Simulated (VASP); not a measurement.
# H13ClO6 in VASP: further runs

H13ClO6 is run at these levels: PBE+D3(BJ); tasks: single point.

Everything below comes from runs of VASP 6.6.1. Logs are shortened: lines on timing, memory, paths and dates and some standing lists are left out, and cuts for length are marked.

## 1. The cell of the first run

The cell holds a disordered packing, 20 atoms: a = 6.136 Å, b = 6.136 Å, c = 6.136 Å, α = 90.00°, β = 90.00°, γ = 90.00°.

## 2. Single point, PBE+D3(BJ)

INCAR reads:

```
SYSTEM = H13ClO6
PREC = Accurate
ENCUT = 520
EDIFF = 1E-6
ISMEAR = -1
SIGMA = 0.02
LREAL = .FALSE.
LASPH = .TRUE.
NELM = 120
ALGO = Normal
ISIF = 2
LWAVE = .FALSE.
LCHARG = .TRUE.
GGA = PE
IVDW = 12
LELF = .TRUE.
LVHAR = .TRUE.
NBANDS = 44
GGA_COMPAT = .FALSE.
```

KPOINTS reads:

```
Automatic mesh
0
G
  1 1 1
  0 0 0
```

POSCAR reads:

```
H13ClO6
1.0
    6.1357920000      0.0000000000      0.0000000000
    0.0000000000      6.1357920000      0.0000000000
    0.0000000000      0.0000000000      6.1357920000
O H Cl
6 13 1
Direct
    0.8153633630      0.7200211480      0.5901112684
    0.5597810356      0.1386292104      0.8742473669
    0.7791333213     -0.1482612188      0.1781188150
    0.5236976742      0.5000169497      0.4099389288
    0.3446824795      1.0362965368      0.4531118395
    0.9529495133      0.2767042951      0.6093752852
    0.6995347952      0.6004766785      0.5427987129
    0.8401686367      0.8296076529      0.4573818669
    0.4189679181      0.1868218479      0.9442953738
    0.5051344635      0.0037159017      0.7890749882
    0.7179513256     -0.0124026369      0.1197237455
    0.9047894714     -0.1689594432      0.0880081985
    0.6021064599      0.5711080167      0.2864829838
    0.5848470743      0.3617788869      0.4482387930
    0.2754656612      0.8868455776      0.4418174540
    0.2212917257      1.1148683006      0.4941986299
    1.0319776159      0.3906423164      0.6945639618
    0.8435585822      0.2185862885      0.7161259704
   -0.0625673100      0.7427891949      0.6871321583
    0.1665310688      0.6262272254      0.9098417939
```

Potentials or basis: VASP PAW PBE potentials, release 64 (O, H, Cl).

Started as:

```console
$ cat potpaw_PBE.64/O/POTCAR potpaw_PBE.64/H/POTCAR potpaw_PBE.64/Cl/POTCAR > POTCAR
$ mpirun -np 1 vasp_gam > vasp.out
```

OUTCAR:

```text
SYSTEM = H13ClO6
   PREC = Accurate
   ENCUT = 520
   EDIFF = 1E-6
   ISMEAR = -1
   LREAL = .FALSE.
   LASPH = .TRUE.
   NELM = 120
   ISIF = 2
   GGA = PE
   IVDW = 12
 IVDW          = 12

 ion  position               nearest neighbor table
   1  0.815  0.720  0.590-  19 0.97   7 1.06   8 1.07
   2  0.560  0.139  0.874-   9 1.01  10 1.03
   3  0.779  0.852  0.178-  12 0.96  11 0.98
   4  0.524  0.500  0.410-  14 0.96  13 1.00
   5  0.345  0.036  0.453-  16 0.93  15 1.01
   6  0.953  0.277  0.609-  17 1.00  18 1.00
   7  0.700  0.600  0.543-   1 1.06
   8  0.840  0.830  0.457-   1 1.07
   9  0.419  0.187  0.944-   2 1.01
  10  0.505  0.004  0.789-   2 1.03
  11  0.718  0.988  0.120-   3 0.98
  12  0.905  0.831  0.088-   3 0.96
  13  0.602  0.571  0.286-   4 1.00
  14  0.585  0.362  0.448-   4 0.96
  15  0.275  0.887  0.442-   5 1.01
  16  0.221  0.115  0.494-   5 0.93
  17  0.032  0.391  0.695-   6 1.00
  18  0.844  0.219  0.716-   6 1.00
  19  0.937  0.743  0.687-   1 0.97
  20  0.167  0.626  0.910-

  LATTYP: Found a simple cubic cell.
 ALAT       =     6.1357920000

  Lattice vectors:

 A1 = (   6.1357920000,   0.0000000000,   0.0000000000)
 A2 = (   0.0000000000,   6.1357920000,   0.0000000000)
 A3 = (   0.0000000000,   0.0000000000,   6.1357920000)

Analysis of symmetry for initial positions (statically):
=====================================================================
 Subroutine PRICEL returns:
 Original cell was already a primitive cell.

 Routine SETGRP: Setting up the symmetry group for a
 simple cubic supercell.

 Subroutine GETGRP returns: Found  1 space group operations
 (whereof  1 operations were pure point group operations)
 out of a pool of 48 trial point group operations.

The static configuration has the point symmetry C_1 .

Analysis of symmetry for dynamics (positions and initial velocities):
=====================================================================
 Subroutine PRICEL returns:
 Original cell was already a primitive cell.

 Routine SETGRP: Setting up the symmetry group for a
 simple cubic supercell.

 Subroutine GETGRP returns: Found  1 space group operations
 (whereof  1 operations were pure point group operations)
 out of a pool of 48 trial point group operations.

The dynamic configuration has the point symmetry C_1 .

 Subroutine INISYM returns: Found  1 space group operations
 (whereof  1 operations are pure point group operations),
 and found     1 'primitive' translations

----------------------------------------------------------------------------------------

                                     Primitive cell

  volume of cell :     231.0000

  direct lattice vectors                    reciprocal lattice vectors
     6.135792000  0.000000000  0.000000000     0.162978145  0.000000000  0.000000000
     0.000000000  6.135792000  0.000000000     0.000000000  0.162978145  0.000000000
     0.000000000  0.000000000  6.135792000     0.000000000  0.000000000  0.162978145

  length of vectors
     6.135792000  6.135792000  6.135792000     0.162978145  0.162978145  0.162978145

  position of ions in fractional coordinates (direct lattice)
     0.815363363  0.720021148  0.590111268
     0.559781036  0.138629210  0.874247367
     0.779133321  0.851738781  0.178118815
     0.523697674  0.500016950  0.409938929
     0.344682480  0.036296537  0.453111839
     0.952949513  0.276704295  0.609375285
[... 12 lines left out ...]
     0.937432690  0.742789195  0.687132158
     0.166531069  0.626227225  0.909841794

  ion indices of the primitive-cell ions
   primitive index   ion index
                 1           1
                 2           2
                 3           3
                 4           4
                 5           5
                 6           6
[... 12 lines left out ...]
                19          19
                20          20

----------------------------------------------------------------------------------------

 KPOINTS: Automatic mesh

Automatic generation of k-mesh.
 Grid dimensions read from file:
 generate k-points for:    1    1    1

 Generating k-lattice:

  Cartesian coordinates                     Fractional coordinates (reciprocal lattice)
     0.162978145  0.000000000  0.000000000     1.000000000  0.000000000  0.000000000
     0.000000000  0.162978145  0.000000000     0.000000000  1.000000000  0.000000000
     0.000000000  0.000000000  0.162978145     0.000000000  0.000000000  1.000000000

  Length of vectors
     0.162978145  0.162978145  0.162978145

  Shift w.r.t. Gamma in fractional coordinates (k-lattice)
     0.000000000  0.000000000  0.000000000

 Subroutine IBZKPT returns following result:
 ===========================================

 Found      1 irreducible k-points:

 Following reciprocal coordinates:
            Coordinates               Weight
  0.000000  0.000000  0.000000      1.000000
   k-points           NKPTS =      1   k-points in BZ     NKDIM =      1   number of bands    NBANDS=     44
   number of dos      NEDOS =    301   number of ions     NIONS =     20
   total plane-waves  NPLWV = 110592
   dimension x,y,z NGX =    48 NGY =   48 NGZ =   48
   dimension x,y,z NGXF=    96 NGYF=   96 NGZF=   96
   ions per type =               6  13   1
   NGX,Y,Z   is equivalent  to a cutoff of  13.01, 13.01, 13.01 a.u.
   NGXF,Y,Z  is equivalent  to a cutoff of  26.01, 26.01, 26.01 a.u.
 SYSTEM =  H13ClO6
   PREC   = accura    normal or accurate (medium, high low for compatibility)
   ISTART =      0    job   : 0-new  1-cont  2-samecut
   ICHARG =      2    charge: 1-file 2-atom 10-const
   ISPIN  =      1    spin polarized calculation?
   LNONCOLLINEAR =      F non collinear calculations
   LSORBIT =      F    spin-orbit coupling
   LASPH  =      T    aspherical Exc in radial PAW
   ENCUT  =  520.0 eV  38.22 Ry    6.18 a.u.  11.41 11.41 11.41*2*pi/ulx,y,z
   NELM   =    120;   NELMIN=  2; NELMDL= -5     # of ELM steps
   EDIFF  = 0.1E-05   stopping-criterion for ELM
   LREAL  =      F    real-space projection
   EDIFFG = 0.1E-04   stopping-criterion for IOM
   NSW    =      0    number of steps for IOM
   IBRION =     -1    ionic relax: 0-MD 1-quasi-New 2-CG
   NFREE  =      0    steps in history (QN), initial steepest desc. (CG)
   ISIF   =      2    stress and relaxation
   ISYM   =      2    0-nonsym 1-usesym 2-fastsym
   POTIM  = 0.5000    time-step for ionic-motion
   TEBEG  =    0.0;   TEEND  =   0.0 temperature during run
   PSTRESS=    0.0 pullay stress
   NELECT =      56.0000    total number of electrons
   NUPDOWN=      -1.0000    fix difference up-down
   EMIN   =  10.00;   EMAX   =-10.00  energy-range for DOS
   EFERMI =   0.00;   METHOD = LEGACY
   ISMEAR =    -1;   SIGMA  =   0.02  broadening in eV -4-tet -1-fermi 0-gaus
   EFERMI_NEDOS =   21; number of points for ismear=-14 and -15
   IALGO  =     38    algorithm
   IMIX   =      4    mixing-type and parameters
     AMIX     =   0.40;   BMIX     =  1.00
     AMIX_MAG =   1.60;   BMIX_MAG =  1.00
  volume/ion in A,a.u.               =      11.55        77.94
  Fermi-wavevector in a.u.,A,eV,Ry     =   1.020783  1.929001 14.177250  1.041998
  Thomas-Fermi vector in A             =   2.154372
   LORBIT       =      0    0 simple, 1 ext, 2 COOP (PROOUT), +10 PAW based schemes
   GGA     = PE    functional components
   LHFCALC =     F    Hartree Fock is set to
   AEXX    =    0.0000 exact exchange contribution
   IVDW    =    12    specifies the selected vdW correction
   LEPSILON=     F    determine dielectric tensor
   LRPA    =     F    only Hartree local field effects (RPA)
 non-spin polarized calculation
  energy-cutoff  :      520.00
  volume of cell :      231.00
 maximum number of plane-waves:      3118
 NGX is ok and might be reduce to    48

 number of electron      55.9999995 magnetization

 Free energy of the ion-electron system (eV)
  ---------------------------------------------------
  ext. energy  EPLUGINS =         0.00000000
  ---------------------------------------------------
  free energy    TOTEN  =       -92.90150500 eV

  energy without entropy =      -92.90150500  energy(sigma->0) =      -92.90150500

 E-fermi :  -2.2952     XC(G=0):  -6.7053

 val. band max:       -2.8474595883   @ k =   0.0000   0.0000   0.0000
 cond. band min:       0.9710299007   @ k =   0.0000   0.0000   0.0000
 fundamental gap:      3.8184894890
 Fermi energy:        -2.2951937161

 k-point     1 :       0.0000    0.0000    0.0000
  band No.  band energies     occupation
      1     -24.2759      2.00000
      2     -22.9884      2.00000
      3     -22.5407      2.00000
      4     -22.0179      2.00000
      5     -21.7796      2.00000
      6     -21.4794      2.00000
[... 32 lines left out ...]
     39       7.2131      0.00000
     40       7.4217      0.00000
 [bands above 40 left out]

------------------------ aborting loop because EDIFF is reached ----------------------------------------

 Edisp (eV)   -0.73005

 E8    (eV) :    -0.1605

  FORCE on cell =-STRESS in cart. coord.  units (eV):
  Direction    XX          YY          ZZ          XY          YZ          ZX
  --------------------------------------------------------------------------------------
  -------------------------------------------------------------------------------------
  Total      -1.27723    -2.59361    -1.93426    -4.30153     1.68704     0.84598
  in kB      -8.85868   -17.98884   -13.41570   -29.83472    11.70104     5.86759
  external pressure =      -13.42 kB  Pullay stress =        0.00 kB

 VOLUME and BASIS-vectors are now :
 -----------------------------------------------------------------------------
  energy-cutoff  :      520.00
  volume of cell :      231.00
      direct lattice vectors                 reciprocal lattice vectors
     6.135792000  0.000000000  0.000000000     0.162978145  0.000000000  0.000000000
     0.000000000  6.135792000  0.000000000     0.000000000  0.162978145  0.000000000
     0.000000000  0.000000000  6.135792000     0.000000000  0.000000000  0.162978145

 POSITION                                       TOTAL-FORCE (eV/Angst)
 -----------------------------------------------------------------------------------
      5.00290      4.41790      3.62080        -0.759348      3.088209     -2.998808
      3.43470      0.85060      5.36420        -1.750802     -1.524610     -0.214599
      4.78060      5.22609      1.09290        -0.740801      0.574935      1.144163
      3.21330      3.06800      2.51530         0.540543      1.796831      0.136079
      2.11490      0.22271      2.78020         0.956334     -3.260220     -0.783947
      5.84710      1.69780      3.73900        -0.578340     -0.582312      0.732709
[... 12 lines left out ...]
      5.75189      4.55760      4.21610         1.321383     -1.274298      1.825661
      1.02180      3.84240      5.58260        -0.172178      0.410762     -0.198646
 -----------------------------------------------------------------------------------
    total drift:                               -0.001538     -0.000378      0.000158

  FREE ENERGIE OF THE ION-ELECTRON SYSTEM (eV)
  ---------------------------------------------------
  free  energy   TOTEN  =       -93.6315551046 eV

  energy  without entropy=      -93.6315551046  energy(sigma->0) =      -93.63155510
```

Wall time 41 s (1 thread of Intel Xeon 8481C, shared host); peak memory 0.3 GiB.

Results:

```
Free energy                : -93.6316 eV
Pressure                   : -1.3 GPa
Largest force              : 4.371 eV/Å
Dispersion energy per atom : -0.037 eV
```

Forces in eV/Å, atoms in the order of the input:
```
O   -0.759  3.088 -2.999
O   -1.751 -1.525 -0.215
O   -0.741  0.575  1.144
O    0.541  1.797  0.136
O    0.956 -3.260 -0.784
O   -0.578 -0.582  0.733
H   -0.135  0.045  0.303
H   -0.961 -1.532  0.721
H    1.269 -0.060 -0.555
H    0.649  1.697  0.835
H   -0.551 -0.005 -0.049
H    1.406 -0.805 -0.729
H   -0.451 -0.762 -0.017
H    0.325 -1.241 -0.406
H    1.183  1.176 -0.051
H   -2.155  1.975  0.830
H   -0.027 -0.175  0.046
H    0.632  0.457 -0.571
H    1.321 -1.274  1.826
Cl  -0.172  0.411 -0.199
```

Stress tensor (GPa, compression positive):
```
-0.89 -2.98  0.59
-2.98 -1.80  1.17
 0.59  1.17 -1.34
```

Levels at points of the mesh, in eV from the Fermi level:
```tsv
k point	band 26	band 27	band 28	band 29	band 30	band 31
(0.00, 0.00, 0.00)	-0.89	-0.72	-0.55	3.27	6.22	6.70
```

Caveat: the k points lie up to 1.02 Å⁻¹ apart, too coarse for converged energies, forces and pressures.

[end of part 1 of 2]
